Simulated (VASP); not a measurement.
# Tl (Im-3m) in VASP: notebook, part 2 of 2

VASP 6.6.1. The steps go on from the part before.

## Step 3: Relaxation of cell and atoms, PBE

Input file INCAR:

```
SYSTEM = Tl
PREC = Accurate
ENCUT = 600
EDIFF = 1E-7
ISMEAR = 0
SIGMA = 0.1
LREAL = .False.
LASPH = .True.
NELM = 100
ALGO = Normal
ISIF = 3
LWAVE = .False.
LCHARG = .False.
GGA = PE
IBRION = 2
NSW = 80
EDIFFG = -0.01
```

Input file KPOINTS:

```
Automatic mesh
0
Gamma
  14 14 14
  0 0 0
```

Input file POSCAR:

```
Tl
1.0
   -1.9870199694      1.9870199694      1.9870199694
    1.9870199694     -1.9870199694      1.9870199694
    1.9870199694      1.9870199694     -1.9870199694
Tl
1
Direct
    0.0000000000      0.0000000000      0.0000000000
```

Potentials or basis: VASP PAW PBE potentials, release 64 (Tl_d).

Started as:

```console
$ cat potpaw_PBE.64/Tl_d/POTCAR > POTCAR
$ mpirun -np 1 vasp_std > vasp.out
```

OUTCAR:

```text
SYSTEM = Tl
   PREC = Accurate
   ENCUT = 600
   EDIFF = 1E-7
   ISMEAR = 0
   LREAL = .False.
   LASPH = .True.
   NELM = 100
   ISIF = 3
   GGA = PE
   IBRION = 2
   NSW = 80
   EDIFFG = -0.01

 ion  position               nearest neighbor table
   1  0.000  0.000  0.000-

  LATTYP: Found a body centered cubic cell.
 ALAT       =     3.9740399388

  Lattice vectors:

 A1 = (  -1.9870199694,   1.9870199694,   1.9870199694)
 A2 = (   1.9870199694,  -1.9870199694,   1.9870199694)
[... 531 lines left out ...]
      4      -5.5497      2.00000
      5      -5.4946      2.00000
      6       1.1800      2.00000
      7       4.8611      2.00000
      8       6.0964      0.00000
      9      11.6242      0.00000
     10      17.9682      0.00000

 [... further k-points ...]
[... 5 lines left out ...]
  --------------------------------------------------------------------------------------
  -------------------------------------------------------------------------------------
  Total       -0.0005586     -0.0005586     -0.0005586      0.0000000     -0.0000000      0.0000000
  in kB       -0.0285633     -0.0285633     -0.0285633      0.0000000     -0.0000000      0.0000000
  external PRESSURE =      -0.0285633 kB  Pullay stress =       0.0000000 kB

 VOLUME and BASIS-vectors are now :
 -----------------------------------------------------------------------------
  energy-cutoff  :      600.00
  volume of cell :       31.33
      direct lattice vectors                 reciprocal lattice vectors
    -1.986042595  1.986042595  1.986042595     0.000000000  0.251756937  0.251756937
     1.986042595 -1.986042595  1.986042595     0.251756937  0.000000000  0.251756937
     1.986042595  1.986042595 -1.986042595     0.251756937  0.251756937  0.000000000

 POSITION                                       TOTAL-FORCE (eV/Angst)
 -----------------------------------------------------------------------------------
      0.00000      0.00000      0.00000        -0.000000      0.000000     -0.000000
 -----------------------------------------------------------------------------------
    total drift:                               -0.000000     -0.000000     -0.000000

  FREE ENERGIE OF THE ION-ELECTRON SYSTEM (eV)
  ---------------------------------------------------
  free  energy   TOTEN  =        -2.2236227355 eV

  energy  without entropy=       -2.2213163854  energy(sigma->0) =       -2.22246956

 reached required accuracy - stopping structural energy minimisation
```

OSZICAR:

```text
N       E                     dE             d eps       ncg     rms          rms(c)
DAV:   1     0.514197353385E+02    0.51420E+02   -0.73241E+03  2192   0.125E+03
DAV:   2    -0.172243281508E+01   -0.53142E+02   -0.52337E+02  2182   0.235E+02
DAV:   3    -0.224263775949E+01   -0.52020E+00   -0.51966E+00  2368   0.223E+01
DAV:   4    -0.224511471936E+01   -0.24770E-02   -0.24768E-02  2308   0.174E+00
DAV:   5    -0.224514646971E+01   -0.31750E-04   -0.31751E-04  2340   0.196E-01    0.163E+00
DAV:   6    -0.222680782655E+01    0.18339E-01   -0.35707E-02  2226   0.190E+00    0.119E+00
DAV:   7    -0.222373577058E+01    0.30721E-02   -0.11491E-02  2202   0.106E+00    0.528E-01
DAV:   8    -0.222360706870E+01    0.12870E-03   -0.35340E-04  2232   0.212E-01    0.270E-02
DAV:   9    -0.222361140694E+01   -0.43382E-05   -0.38848E-06  2390   0.215E-02    0.762E-03
DAV:  10    -0.222361385156E+01   -0.24446E-05   -0.20724E-06  2246   0.159E-02    0.578E-04
DAV:  11    -0.222361384944E+01    0.21191E-08   -0.30365E-08  1298   0.132E-03
   1 F= -.22236138E+01 E0= -.22224564E+01  d E =-.222361E+01
       N       E                     dE             d eps       ncg     rms          rms(c)
DAV:   1    -0.222395151120E+01   -0.33766E-03   -0.59780E-03  2170   0.843E-01    0.106E-01
DAV:   2    -0.222366040475E+01    0.29111E-03   -0.59872E-04  2150   0.256E-01    0.331E-02
DAV:   3    -0.222362217507E+01    0.38230E-04   -0.13974E-04  2172   0.122E-01    0.260E-02
DAV:   4    -0.222362273161E+01   -0.55654E-06   -0.34753E-06  2164   0.162E-02    0.113E-03
DAV:   5    -0.222362273550E+01   -0.38870E-08   -0.55163E-07  2210   0.780E-03
   2 F= -.22236227E+01 E0= -.22224696E+01  d E =-.888606E-05
```

Wall time 20 s (1 thread of Intel Xeon 6975P-C (Granite Rapids), shared host); peak memory 0.18 GiB.

Results:

- Free energy: -2.2236 eV
- Relaxed volume: 31.33 Å³/atom
- Relaxed cell: a = 3.440 Å, b = 3.440 Å, c = 3.440 Å, α = 109.47°, β = 109.47°, γ = 109.47°
- Space group after relaxing (to 0.1 Å): Im-3m (No. 229)
- Energy gained by relaxing: 0.0 meV/atom
- Ionic steps: 2
- Pressure after relaxing: 0.0 GPa
- Band gap on the k mesh: zero (an odd number of electrons rules out a gap without spin polarisation)

Final structure:
```
CELL_PARAMETERS angstrom
-1.98604 1.98604 1.98604
1.98604 -1.98604 1.98604
1.98604 1.98604 -1.98604
ATOMIC_POSITIONS crystal
Tl 0.00000 0.00000 0.00000
```

Caveat: spin-orbit coupling is left out, which moves the levels of the heavy elements.
